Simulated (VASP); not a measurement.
# AlNi in VASP: relaxation of shape and atoms at fixed volume with r2SCAN

Aim: the relaxation of shape and atoms at fixed volume of AlNi with r2SCAN.

All numbers are computed with VASP 6.6.1; they aren't measurements. Logs are shortened: lines on timing, memory, paths and dates and some standing lists are left out, and cuts for length are marked.

## 1. The cell of the first run

The typed cell holds 2 atoms: a = 2.916 Å, b = 2.916 Å, c = 2.926 Å, α = 90.00°, β = 90.00°, γ = 89.99°.

## 2. Relaxation of shape and atoms at fixed volume, r2SCAN (12.44 Å³/atom)

POSCAR reads:

```
AlNi
1.0
    2.0620522659     -2.0618276950      0.0000000000
    2.0620522659      2.0618276950      0.0000000000
    0.0000000000      0.0000000000      2.9263064435
Al Ni
1 1
Direct
    0.0000000000      0.0000000000      0.0000000000
    0.5000000000      0.5000000000      0.5000000000
```

INCAR.step1 reads:

```
PREC = Accurate ; ENCUT = 600
ISMEAR = 0 ; SIGMA = 0.1
LREAL = F ; LASPH = T
NELM = 60 ; GGA = PE
ALGO = Normal ; EDIFF = 1E-4
LWAVE = T ; LCHARG = F
```

INCAR.step2 reads:

```
PREC = Accurate ; ENCUT = 600
EDIFF = 1E-6 ; ISMEAR = 0
SIGMA = 0.1 ; LREAL = F
LASPH = T ; NELM = 60
ALGO = Normal ; ISIF = 4
LWAVE = F ; LCHARG = F
METAGGA = R2SCAN ; LMIXTAU = T
IBRION = 2 ; NSW = 50
EDIFFG = -0.01 ; ISTART = 1
```

KPOINTS reads:

```
Automatic mesh
0
Gamma
  16 16 14
```

Potentials or basis: VASP PAW PBE potentials, release 64 (Al, Ni).

Started as:

```sh
$ cat potpaw_PBE.64/Al/POTCAR potpaw_PBE.64/Ni/POTCAR > POTCAR
$ cp INCAR.step1 INCAR
$ mpirun -np 1 vasp_std > vasp.out
$ cp INCAR.step2 INCAR
$ mpirun -np 1 vasp_std > vasp.out
```

OUTCAR:

```text
PREC = Accurate
   ENCUT = 600
   EDIFF = 1E-6
   ISMEAR = 0
   LREAL = F
   LASPH = T
   NELM = 60
   ISIF = 4
   METAGGA = R2SCAN
   IBRION = 2
   NSW = 50
   EDIFFG = -0.01
   ISTART = 1

 ion  position               nearest neighbor table
   1  0.000  0.000  0.000-   2 2.53   2 2.53   2 2.53   2 2.53   2 2.53   2 2.53   2 2.53   2 2.53

   2  0.500  0.500  0.500-   1 2.53   1 2.53   1 2.53   1 2.53   1 2.53   1 2.53   1 2.53   1 2.53

  LATTYP: Found a base centered orthorhombic cell.
 ALAT       =     4.1236553900
 B/A-ratio  =     1.0001089184
 C/A-ratio  =     0.7096389409

  Lattice vectors:

 A1 = (  -2.0620522659,  -2.0618276950,   0.0000000000)
 A2 = (   2.0620522659,  -2.0618276950,   0.0000000000)
 A3 = (   0.0000000000,   0.0000000000,   2.9263064435)

Analysis of symmetry for initial positions (statically):
=====================================================================
 Subroutine PRICEL returns:
 Original cell was already a primitive cell.

 Routine SETGRP: Setting up the symmetry group for a
 base centered orthorhombic supercell.

 Subroutine GETGRP returns: Found  8 space group operations
 (whereof  8 operations were pure point group operations)
 out of a pool of  8 trial point group operations.

The static configuration has the point symmetry D_2h.

Analysis of symmetry for dynamics (positions and initial velocities):
=====================================================================
 Subroutine PRICEL returns:
 Original cell was already a primitive cell.

 Routine SETGRP: Setting up the symmetry group for a
 base centered orthorhombic supercell.

 Subroutine GETGRP returns: Found  8 space group operations
 (whereof  8 operations were pure point group operations)
 out of a pool of  8 trial point group operations.

The dynamic configuration has the point symmetry D_2h.

 Subroutine INISYM returns: Found  8 space group operations
 (whereof  8 operations are pure point group operations),
 and found     1 'primitive' translations

----------------------------------------------------------------------------------------

                                     Primitive cell

  volume of cell :      24.8829

  direct lattice vectors                    reciprocal lattice vectors
     2.062052266 -2.061827695  0.000000000     0.242476880 -0.242503290  0.000000000
     2.062052266  2.061827695  0.000000000     0.242476880  0.242503290  0.000000000
     0.000000000  0.000000000  2.926306444     0.000000000  0.000000000  0.341727710

[... 91 lines left out ...]
   POTIM  = 0.5000    time-step for ionic-motion
   TEBEG  =    0.0;   TEEND  =   0.0 temperature during run
   PSTRESS=    0.0 pullay stress
   NELECT =      13.0000    total number of electrons
   NUPDOWN=      -1.0000    fix difference up-down
   EMIN   =  10.00;   EMAX   =-10.00  energy-range for DOS
   EFERMI =   0.00;   METHOD = LEGACY
   ISMEAR =     0;   SIGMA  =   0.10  broadening in eV -4-tet -1-fermi 0-gaus
   EFERMI_NEDOS =   21; number of points for ismear=-14 and -15
   IALGO  =     38    algorithm
   IMIX   =      4    mixing-type and parameters
     AMIX     =   0.40;   BMIX     =  1.00
     AMIX_MAG =   1.60;   BMIX_MAG =  1.00
  volume/ion in A,a.u.               =      12.44        83.96
  Fermi-wavevector in a.u.,A,eV,Ry     =   1.318526  2.491653 23.653872  1.738511
  Thomas-Fermi vector in A             =   2.448489
   LORBIT       =      0    0 simple, 1 ext, 2 COOP (PROOUT), +10 PAW based schemes
   METAGGA = R2SCAN    functional components
   LHFCALC =     F    Hartree Fock is set to
   AEXX    =    0.0000 exact exchange contribution
   IVDW    =     0    specifies the selected vdW correction
   LEPSILON=     F    determine dielectric tensor
   LRPA    =     F    only Hartree local field effects (RPA)
 conjugate gradient relaxation of ions
 non-spin polarized calculation
 Gauss-broadening in eV      SIGMA  =   0.10
  energy-cutoff  :      600.00
  volume of cell :       24.88
 maximum number of plane-waves:       853
   NGX = 11   NGY = 11   NGZ = 11

 number of electron      13.0000003 magnetization

 Free energy of the ion-electron system (eV)
  ---------------------------------------------------
  ext. energy  EPLUGINS =         0.00000000
  ---------------------------------------------------
  free energy    TOTEN  =       -20.02678567 eV

  energy without entropy =      -20.02310772  energy(sigma->0) =      -20.02494669

 E-fermi :   9.3641     XC(G=0): -12.8056

 val. band max:        9.3498973028   @ k =   0.5000   0.3125   0.4286
 cond. band min:       9.3834567506   @ k =  -0.1875   0.1250   0.3571
 fundamental gap:      0.0335594478
 Fermi energy:         9.3641494934

 k-point     1 :       0.0000    0.0000    0.0000
  band No.  band energies     occupation
      1      -2.0442      2.00000
      2       6.2257      2.00000
      3       6.2279      2.00000
      4       7.8594      2.00000
      5       7.8596      2.00000
      6       7.8653      2.00000
      7      15.0054      0.00000
      8      15.1353      0.00000
      9      15.1361      0.00000
     10      17.6213      0.00000
[... 287 lines left out ...]
 k-point    24 :      -0.0625    0.0625    0.0000
  band No.  band energies     occupation
      1      -1.8965      2.00000
      2       6.2277      2.00000
      3       6.2477      2.00000
      4       7.8023      2.00000
      5       7.8234      2.00000
      6       7.8399      2.00000
      7      14.1920      0.00000
      8      14.5605      0.00000
      9      15.1994      0.00000
     10      18.0364      0.00000

 [... further k-points ...]

------------------------ aborting loop because EDIFF is reached ----------------------------------------

  FORCE on cell =-STRESS in cart. coord.  units (eV):
  Direction    XX          YY          ZZ          XY          YZ          ZX
  --------------------------------------------------------------------------------------
  -------------------------------------------------------------------------------------
  Total       -1.4487821     -1.4450099     -1.4404239      0.0000000      0.0000000      0.0000000
  in kB      -93.2850012    -93.0421112    -92.7468303      0.0000000      0.0000000      0.0000000
  external PRESSURE =     -93.0246476 kB  Pullay stress =       0.0000000 kB

 VOLUME and BASIS-vectors are now :
 -----------------------------------------------------------------------------
  energy-cutoff  :      600.00
  volume of cell :       24.88
      direct lattice vectors                 reciprocal lattice vectors
     2.062052266 -2.061827695  0.000000000     0.242476880 -0.242503290  0.000000000
     2.062052266  2.061827695  0.000000000     0.242476880  0.242503290  0.000000000
     0.000000000  0.000000000  2.926306444     0.000000000  0.000000000  0.341727710

 POSITION                                       TOTAL-FORCE (eV/Angst)
 -----------------------------------------------------------------------------------
      0.00000      0.00000      0.00000         0.000000      0.000000      0.000000
      2.06205      0.00000      1.46315        -0.000000      0.000000      0.000000
 -----------------------------------------------------------------------------------
    total drift:                                0.000000     -0.000000     -0.000000

  FREE ENERGIE OF THE ION-ELECTRON SYSTEM (eV)
  ---------------------------------------------------
  free  energy   TOTEN  =       -20.0267856658 eV

  energy  without entropy=      -20.0231077231  energy(sigma->0) =      -20.02494669

 reached required accuracy - stopping structural energy minimisation
```

OSZICAR.step1:

```text
N       E                     dE             d eps       ncg     rms          rms(c)
DAV:   1     0.420162498543E+02    0.42016E+02   -0.62235E+03 11744   0.151E+03
DAV:   2    -0.105431366802E+02   -0.52559E+02   -0.50016E+02 11760   0.214E+02
DAV:   3    -0.118953481657E+02   -0.13522E+01   -0.13301E+01 13878   0.438E+01
DAV:   4    -0.119178391968E+02   -0.22491E-01   -0.22479E-01 13822   0.508E+00
DAV:   5    -0.119184887819E+02   -0.64959E-03   -0.64956E-03 13482   0.902E-01    0.116E+01
DAV:   6    -0.139599024919E+02   -0.20414E+01   -0.59175E+01 13106   0.131E+02    0.160E+01
DAV:   7    -0.105548281286E+02    0.34051E+01   -0.16774E+01 12878   0.786E+01    0.111E+00
DAV:   8    -0.105458175723E+02    0.90106E-02   -0.45659E-01 14528   0.861E+00    0.972E-01
DAV:   9    -0.105327144241E+02    0.13103E-01   -0.55025E-02 13632   0.379E+00    0.184E-01
DAV:  10    -0.105322948098E+02    0.41961E-03   -0.19139E-03 13696   0.687E-01    0.672E-02
DAV:  11    -0.105322917263E+02    0.30835E-05   -0.45796E-05  6456   0.713E-02
   1 F= -.10532292E+02 E0= -.10530396E+02  d E =-.379092E-02
```

Run time: 12 min. Hardware: 1 thread of Oxide Virtual Turin-like, shared host; peak memory 0.3 GiB.

Results:

```
Free energy             : -20.0268 eV
Pressure after relaxing : -9.3 GPa
Band gap on the k mesh  : zero (an odd number of electrons rules out a gap without spin polarisation)
```

Final structure:
```
CELL_PARAMETERS angstrom
2.06205 -2.06183 0.00000
2.06205 2.06183 0.00000
0.00000 0.00000 2.92631
ATOMIC_POSITIONS crystal
Al 0.00000 0.00000 0.00000
Ni 0.50000 0.50000 0.50000
```

Caveat: the PAW data sets were made with another functional, which shifts forces and pressure a little. Spin polarisation is off, so any magnetic state and its effect on volume and gap are missing.

The gap in the log of VASP goes by the Fermi energy; the results here count the filled bands.